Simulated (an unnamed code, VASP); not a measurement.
**Two plane-wave programs on ZrS2**

```xyz
3
Lattice="3.6744 0.0000 0.0000 -1.8372 3.1821 0.0000 0.0000 0.0000 5.8569" Properties=species:S:1:pos:R:3 pbc="T T T"
Zr    0.0000    0.0000    0.0000
S     0.0000    2.1214    1.4421
S     1.8372    1.0607    4.4147
```

Alike in both runs: task single point; functional HSE06; k mesh 6 × 6 × 4; no spin polarisation.

|  | VASP | unnamed code |
| --- | --- | --- |
| version | VASP 6.6.1 | unnamed code |
| potentials or method | VASP PAW PBE potentials, release 64 (Zr_sv, S) | plane waves, PAW |
| plane-wave cutoff (eV) | 400 | 420 |
| occupations | gaussian, width 0.01 eV | fixed |
| valence electrons in the cell | 24 | 24 |

|  | VASP | unnamed code | unnamed code less VASP |
| --- | --- | --- | --- |
| gap on the k mesh at the Fermi level (eV) | 1.68 | 1.68 | +0.003 |
| pressure (GPa) | 0.0 | 0.1 | +0.11 |
| traceless stress, the component that is largest in VASP (GPa) | 0.48 | 0.43 | -0.045 |
| rms of the force components (eV/Å) | 0.087 | 0.089 | +0.0017 |

Atom by atom the forces differ by 0.002 eV/Å (rms over components). The unnamed code's warnings: stress exchange threshold loose, stress scf threshold loose.

Run times:

- unnamed code: 193 s of wall time on 4 threads of an Intel Xeon at 2.5 GHz (Skylake/Cascade Lake), started by `dft run input.yaml --threads 4 --pin off --max-ram 4608MiB --backend cpu --events-out ev --progress --plain --runs-dir out`.

Each time is that of a single run on a shared host, so it is rough. A run may also have computed things that aren't shown. The unnamed code was a development build.
